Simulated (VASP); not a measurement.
# Si3As2 (P6_3/mmc) in VASP: single point with PBE

Aim: the single point of Si3As2 with PBE.

Program: VASP 6.6.1. These are calculated values, not measurements. Logs are shortened: lines on timing, memory, paths and dates and some standing lists are left out, and cuts for length are marked.

## (1) The cell of the first run

Symmetry: P6_3/mmc, No. 194, hexagonal system. The conventional cell has a = 4.520 Å, b = 4.520 Å, c = 9.943 Å, α = 90.00°, β = 90.00°, γ = 120.00°. Si (site symmetry 3m) has 5 Si at 2.45 to 2.90 Å and 3 As at 2.61 Å within 3.2 Å. Within 3.8 Å of Si (site symmetry -6m2) lie 8 As at 2.90 to 3.72 Å and 6 Si at 2.90 Å. Within 3.3 Å of As (site symmetry 3m) lie 1 As at 2.51 Å and 6 Si at 2.61 to 2.90 Å.

The cell was generated, and may not be a known phase.

## (2) Single point, PBE

INCAR

```
ALGO     = Normal         # electronic algorithm
EDIFF    = 1E-6           # SCF threshold, eV
ENCUT    = 500            # plane-wave cutoff, eV
GGA      = PE             # functional
GGA_COMPAT= False        
ISIF     = 2              # what is computed and relaxed
ISMEAR   = 0              # smearing method
LASPH    = True           # aspherical terms in the spheres
LCHARG   = False          # write CHGCAR
LREAL    = False          # projectors in reciprocal space
LWAVE    = False          # write WAVECAR
NBANDS   = 33             # bands
NELM     = 120            # most SCF steps
PREC     = Accurate       # precision mode
SIGMA    = 0.2            # smearing width, eV
```

KPOINTS

```
k-points
0
Gamma
  4 4 2
```

POSCAR

```
Si3As2
1.0
    4.5196953938      0.0000000000      0.0000000000
   -2.2598476969      3.9141710284      0.0000000000
    0.0000000000      0.0000000000      9.9425658556
Si As
6 4
Direct
    0.0000000000      0.0000000000      0.6230082997
    0.0000000000      0.0000000000      0.8769917003
    0.0000000000      0.0000000000      0.3769917003
    0.0000000000      0.0000000000      0.1230082997
    0.3333333333      0.6666666667      0.2500000000
    0.6666666667      0.3333333333      0.7500000000
    0.3333333333      0.6666666667      0.8762393499
    0.3333333333      0.6666666667      0.6237606501
    0.6666666667      0.3333333333      0.1237606501
    0.6666666667      0.3333333333      0.3762393499
```

Potentials or basis: VASP PAW PBE potentials, release 64 (Si, As).

The run is started by

```
> cat potpaw_PBE.64/Si/POTCAR potpaw_PBE.64/As/POTCAR > POTCAR
> mpirun -np 1 vasp_std > vasp.out
```

OUTCAR:

```text
EDIFF = 1E-6
   ENCUT = 500
   GGA = PE
   ISIF = 2
   ISMEAR = 0
   LASPH = True
   LREAL = False
   NELM = 120
   PREC = Accurate

 ion  position               nearest neighbor table
   1  0.000  0.000  0.623-   3 2.45   2 2.53   8 2.61   8 2.61   8 2.61   6 2.90   6 2.90   6 2.90

   2  0.000  0.000  0.877-   4 2.45   1 2.53   7 2.61   7 2.61   7 2.61   6 2.90   6 2.90   6 2.90

   3  0.000  0.000  0.377-   1 2.45   4 2.53  10 2.61  10 2.61  10 2.61   5 2.90   5 2.90   5 2.90

   4  0.000  0.000  0.123-   2 2.45   3 2.53   9 2.61   9 2.61   9 2.61   5 2.90   5 2.90   5 2.90

   5  0.333  0.667  0.250-   9 2.90  10 2.90   9 2.90  10 2.90   9 2.90  10 2.90   3 2.90   4 2.90
                             3 2.90   4 2.90   3 2.90   4 2.90
   6  0.667  0.333  0.750-   7 2.90   8 2.90   7 2.90   8 2.90   7 2.90   8 2.90   1 2.90   2 2.90
                             1 2.90   2 2.90   1 2.90   2 2.90
   7  0.333  0.667  0.876-   8 2.51   2 2.61   2 2.61   2 2.61   6 2.90   6 2.90   6 2.90
   8  0.333  0.667  0.624-   7 2.51   1 2.61   1 2.61   1 2.61   6 2.90   6 2.90   6 2.90
   9  0.667  0.333  0.124-  10 2.51   4 2.61   4 2.61   4 2.61   5 2.90   5 2.90   5 2.90
  10  0.667  0.333  0.376-   9 2.51   3 2.61   3 2.61   3 2.61   5 2.90   5 2.90   5 2.90

  LATTYP: Found a hexagonal cell.
 ALAT       =     4.5196953938
 C/A-ratio  =     2.1998309597

  Lattice vectors:

 A1 = (   4.5196953938,   0.0000000000,   0.0000000000)
 A2 = (  -2.2598476969,   3.9141710284,   0.0000000000)
 A3 = (   0.0000000000,   0.0000000000,   9.9425658556)

Analysis of symmetry for initial positions (statically):
=====================================================================
 Subroutine PRICEL returns:
 Original cell was already a primitive cell.

 Routine SETGRP: Setting up the symmetry group for a
 hexagonal supercell.

 Subroutine GETGRP returns: Found 24 space group operations
 (whereof 12 operations were pure point group operations)
 out of a pool of 24 trial point group operations.

The static configuration has the point symmetry D_3d.
 The point group associated with its full space group is D_6h.

Analysis of symmetry for dynamics (positions and initial velocities):
=====================================================================
 Subroutine PRICEL returns:
 Original cell was already a primitive cell.

 Routine SETGRP: Setting up the symmetry group for a
 hexagonal supercell.

 Subroutine GETGRP returns: Found 24 space group operations
 (whereof 12 operations were pure point group operations)
 out of a pool of 24 trial point group operations.

The dynamic configuration has the point symmetry D_3d.
 The point group associated with its full space group is D_6h.

 Subroutine INISYM returns: Found 24 space group operations
 (whereof 12 operations are pure point group operations),
 and found     1 'primitive' translations

----------------------------------------------------------------------------------------

                                     Primitive cell

  volume of cell :     175.8925

  direct lattice vectors                    reciprocal lattice vectors
     4.519695394  0.000000000  0.000000000     0.221253849  0.127740969  0.000000000
    -2.259847697  3.914171028  0.000000000     0.000000000  0.255481938  0.000000000
     0.000000000  0.000000000  9.942565856     0.000000000  0.000000000  0.100577659

  length of vectors
     4.519695394  4.519695394  9.942565856     0.255481938  0.255481938  0.100577659

  position of ions in fractional coordinates (direct lattice)
     0.000000000  0.000000000  0.623008300
     0.000000000  0.000000000  0.876991700
     0.000000000  0.000000000  0.376991700
     0.000000000  0.000000000  0.123008300
     0.333333333  0.666666667  0.250000000
     0.666666667  0.333333333  0.750000000
     0.333333333  0.666666667  0.876239350
     0.333333333  0.666666667  0.623760650
     0.666666667  0.333333333  0.123760650
     0.666666667  0.333333333  0.376239350

  ion indices of the primitive-cell ions
   primitive index   ion index
                 1           1
                 2           2
                 3           3
                 4           4
                 5           5
                 6           6
                 7           7
                 8           8
                 9           9
                10          10

----------------------------------------------------------------------------------------

 KPOINTS: k-points

Automatic generation of k-mesh.
 Grid dimensions read from file:
 generate k-points for:    4    4    2

 Generating k-lattice:

  Cartesian coordinates                     Fractional coordinates (reciprocal lattice)
     0.055313462  0.031935242  0.000000000     0.250000000 -0.000000000  0.000000000
     0.000000000  0.063870485  0.000000000     0.000000000  0.250000000  0.000000000
     0.000000000  0.000000000  0.050288830     0.000000000  0.000000000  0.500000000

  Length of vectors
     0.063870485  0.063870485  0.050288830

  Shift w.r.t. Gamma in fractional coordinates (k-lattice)
     0.000000000  0.000000000  0.000000000

 Subroutine IBZKPT returns following result:
 ===========================================

 Found      8 irreducible k-points:

 Following reciprocal coordinates:
            Coordinates               Weight
  0.000000  0.000000  0.000000      1.000000
  0.250000 -0.000000  0.000000      6.000000
  0.500000 -0.000000  0.000000      3.000000
  0.250000  0.250000  0.000000      6.000000
  0.000000  0.000000  0.500000      1.000000
  0.250000 -0.000000  0.500000      6.000000
  0.500000 -0.000000  0.500000      3.000000
  0.250000  0.250000  0.500000      6.000000
   k-points           NKPTS =      8   k-points in BZ     NKDIM =      8   number of bands    NBANDS=     33
   number of dos      NEDOS =    301   number of ions     NIONS =     10
   total plane-waves  NPLWV = 103680
   dimension x,y,z NGX =    36 NGY =   36 NGZ =   80
   dimension x,y,z NGXF=    72 NGYF=   72 NGZF=  160
   ions per type =               6   4
   NGX,Y,Z   is equivalent  to a cutoff of  13.24, 13.24, 13.38 a.u.
   NGXF,Y,Z  is equivalent  to a cutoff of  26.48, 26.48, 26.75 a.u.
 SYSTEM =  unknown system
   PREC   = accura    normal or accurate (medium, high low for compatibility)
   ISTART =      0    job   : 0-new  1-cont  2-samecut
   ICHARG =      2    charge: 1-file 2-atom 10-const
   ISPIN  =      1    spin polarized calculation?
   LNONCOLLINEAR =      F non collinear calculations
   LSORBIT =      F    spin-orbit coupling
   LASPH  =      T    aspherical Exc in radial PAW
   ENCUT  =  500.0 eV  36.75 Ry    6.06 a.u.   8.24  8.24 18.13*2*pi/ulx,y,z
   NELM   =    120;   NELMIN=  2; NELMDL= -5     # of ELM steps
   EDIFF  = 0.1E-05   stopping-criterion for ELM
   LREAL  =      F    real-space projection
[... 7 lines left out ...]
   TEBEG  =    0.0;   TEEND  =   0.0 temperature during run
   PSTRESS=    0.0 pullay stress
   NELECT =      44.0000    total number of electrons
   NUPDOWN=      -1.0000    fix difference up-down
   EMIN   =  10.00;   EMAX   =-10.00  energy-range for DOS
   EFERMI =   0.00;   METHOD = LEGACY
   ISMEAR =     0;   SIGMA  =   0.20  broadening in eV -4-tet -1-fermi 0-gaus
   EFERMI_NEDOS =   21; number of points for ismear=-14 and -15
   IALGO  =     38    algorithm
   IMIX   =      4    mixing-type and parameters
     AMIX     =   0.40;   BMIX     =  1.00
     AMIX_MAG =   1.60;   BMIX_MAG =  1.00
  volume/ion in A,a.u.               =      17.59       118.70
  Fermi-wavevector in a.u.,A,eV,Ry     =   1.031517  1.949285 14.476983  1.064028
  Thomas-Fermi vector in A             =   2.165670
   LORBIT       =      0    0 simple, 1 ext, 2 COOP (PROOUT), +10 PAW based schemes
   GGA     = PE    functional components
   LHFCALC =     F    Hartree Fock is set to
   AEXX    =    0.0000 exact exchange contribution
   IVDW    =     0    specifies the selected vdW correction
   LEPSILON=     F    determine dielectric tensor
   LRPA    =     F    only Hartree local field effects (RPA)
 non-spin polarized calculation
 Gauss-broadening in eV      SIGMA  =   0.20
  energy-cutoff  :      500.00
  volume of cell :      175.89
 maximum number of plane-waves:      4490
 NGX is ok and might be reduce to    36

 number of electron      43.9999999 magnetization

 Free energy of the ion-electron system (eV)
  ---------------------------------------------------
  ext. energy  EPLUGINS =         0.00000000
  ---------------------------------------------------
  free energy    TOTEN  =       -47.75928710 eV

  energy without entropy =      -47.74037072  energy(sigma->0) =      -47.74982891

 E-fermi :   7.7797     XC(G=0): -10.5635

 val. band max:        7.5517323055   @ k =   0.2500   0.2500   0.0000
 cond. band min:       7.8054165026   @ k =   0.5000  -0.0000   0.0000
 fundamental gap:      0.2536841971
 Fermi energy:         7.7796565499

 k-point     1 :       0.0000    0.0000    0.0000
  band No.  band energies     occupation
      1      -7.1540      2.00000
      2      -6.4532      2.00000
      3      -4.8581      2.00000
      4      -2.8758      2.00000
      5       0.2760      2.00000
      6       0.5700      2.00000
[... 25 lines left out ...]
     32       9.1510      0.00000
     33      10.2620      0.00000

 k-point     2 :       0.2500   -0.0000    0.0000
  band No.  band energies     occupation
      1      -6.6577      2.00000
      2      -6.0233      2.00000
      3      -4.3543      2.00000
      4      -2.6530      2.00000
      5      -1.6490      2.00000
      6      -1.1351      2.00000
[... 25 lines left out ...]
     32      11.3741      0.00000
     33      11.7003      0.00000

 k-point     3 :       0.5000   -0.0000    0.0000
  band No.  band energies     occupation
      1      -5.6796      2.00000
      2      -5.5256      2.00000
      3      -3.3037      2.00000
      4      -3.1810      2.00000
      5      -2.9663      2.00000
      6      -2.6698      2.00000
[... 25 lines left out ...]
     32      11.6058      0.00000
     33      12.5349      0.00000

 k-point     4 :       0.2500    0.2500    0.0000
  band No.  band energies     occupation
      1      -5.8232      2.00000
      2      -5.4485      2.00000
      3      -3.4446      2.00000
      4      -2.8661      2.00000
      5      -2.5581      2.00000
      6      -2.2233      2.00000
[... 25 lines left out ...]
     32      11.7821      0.00000
     33      11.9507      0.00000

 k-point     5 :       0.0000    0.0000    0.5000
  band No.  band energies     occupation
      1      -6.8846      2.00000
      2      -6.8846      2.00000
      3      -3.9214      2.00000
      4      -3.9214      2.00000
      5       0.5519      2.00000
      6       0.5519      2.00000
[... 25 lines left out ...]
     32      10.5311      0.00000
     33      10.8815      0.00000

 k-point     6 :       0.2500   -0.0000    0.5000
  band No.  band energies     occupation
      1      -6.4071      2.00000
      2      -6.4071      2.00000
      3      -3.5385      2.00000
      4      -3.5385      2.00000
      5      -1.3668      2.00000
      6      -1.3668      2.00000
[... 25 lines left out ...]
     32      10.3676      0.00000
     33      12.0038      0.00000

 k-point     7 :       0.5000   -0.0000    0.5000
  band No.  band energies     occupation
      1      -5.5979      2.00000
      2      -5.5979      2.00000
      3      -3.4650      2.00000
      4      -3.4650      2.00000
      5      -2.4933      2.00000
      6      -2.4933      2.00000
[... 25 lines left out ...]
     32      11.7732      0.00000
     33      12.8456      0.00000

 k-point     8 :       0.2500    0.2500    0.5000
  band No.  band energies     occupation
      1      -5.6566      2.00000
      2      -5.6566      2.00000
      3      -3.1388      2.00000
      4      -3.1388      2.00000
      5      -2.4065      2.00000
      6      -2.4065      2.00000
[... 25 lines left out ...]
     32      11.7834      0.00000
     33      12.3954      0.00000

------------------------ aborting loop because EDIFF is reached ----------------------------------------

  FORCE on cell =-STRESS in cart. coord.  units (eV):
  Direction    XX          YY          ZZ          XY          YZ          ZX
  --------------------------------------------------------------------------------------
  -------------------------------------------------------------------------------------
  Total        0.1620912      0.1620912      0.6124631      0.0000000      0.0000000     -0.0000000
  in kB        1.4764630      1.4764630      5.5788296      0.0000000      0.0000000     -0.0000000
  external PRESSURE =       2.8439185 kB  Pullay stress =       0.0000000 kB

 VOLUME and BASIS-vectors are now :
 -----------------------------------------------------------------------------
  energy-cutoff  :      500.00
  volume of cell :      175.89
      direct lattice vectors                 reciprocal lattice vectors
     4.519695394  0.000000000  0.000000000     0.221253849  0.127740969  0.000000000
    -2.259847697  3.914171028  0.000000000     0.000000000  0.255481938  0.000000000
     0.000000000  0.000000000  9.942565856     0.000000000  0.000000000  0.100577659

 POSITION                                       TOTAL-FORCE (eV/Angst)
 -----------------------------------------------------------------------------------
      0.00000      0.00000      6.19430        -0.000000      0.000000     -0.015445
      0.00000      0.00000      8.71955        -0.000000      0.000000      0.015445
      0.00000      0.00000      3.74826        -0.000000      0.000000      0.015445
      0.00000      0.00000      1.22302        -0.000000      0.000000     -0.015445
     -0.00000      2.60945      2.48564         0.000000     -0.000000     -0.000000
      2.25985      1.30472      7.45692        -0.000000      0.000000     -0.000000
     -0.00000      2.60945      8.71207        -0.000000      0.000000      0.053323
     -0.00000      2.60945      6.20178        -0.000000      0.000000     -0.053323
      2.25985      1.30472      1.23050         0.000000     -0.000000     -0.053323
      2.25985      1.30472      3.74078         0.000000     -0.000000      0.053323
 -----------------------------------------------------------------------------------
    total drift:                               -0.000000     -0.000000     -0.000000

  FREE ENERGIE OF THE ION-ELECTRON SYSTEM (eV)
  ---------------------------------------------------
  free  energy   TOTEN  =       -47.7592871022 eV

  energy  without entropy=      -47.7403707201  energy(sigma->0) =      -47.74982891
```

Run time: 49 s. Hardware: 1 thread of Intel Xeon 8481C, shared host; peak memory 0.31 GiB.

What came out:

```yaml
Free_energy: -47.7593 eV
Pressure: 0.3 GPa
Largest_force: 0.053 eV/Å
Band_gap_on_the_k_mesh: zero (bands 22 and 23 overlap by 3.41 eV)
```

Forces in eV/Å, atoms in the order of the input:
```
Si   0.000  0.000 -0.015
Si   0.000  0.000  0.015
Si   0.000  0.000  0.015
Si   0.000  0.000 -0.015
Si   0.000  0.000  0.000
Si   0.000  0.000  0.000
As   0.000  0.000  0.053
As   0.000  0.000 -0.053
As   0.000  0.000 -0.053
As   0.000  0.000  0.053
```

Caveat: the k points lie up to 0.40 Å⁻¹ apart, too coarse for converged energies and pressures of a metal.

The gap in the log of VASP goes by the Fermi energy; the results here count the filled bands.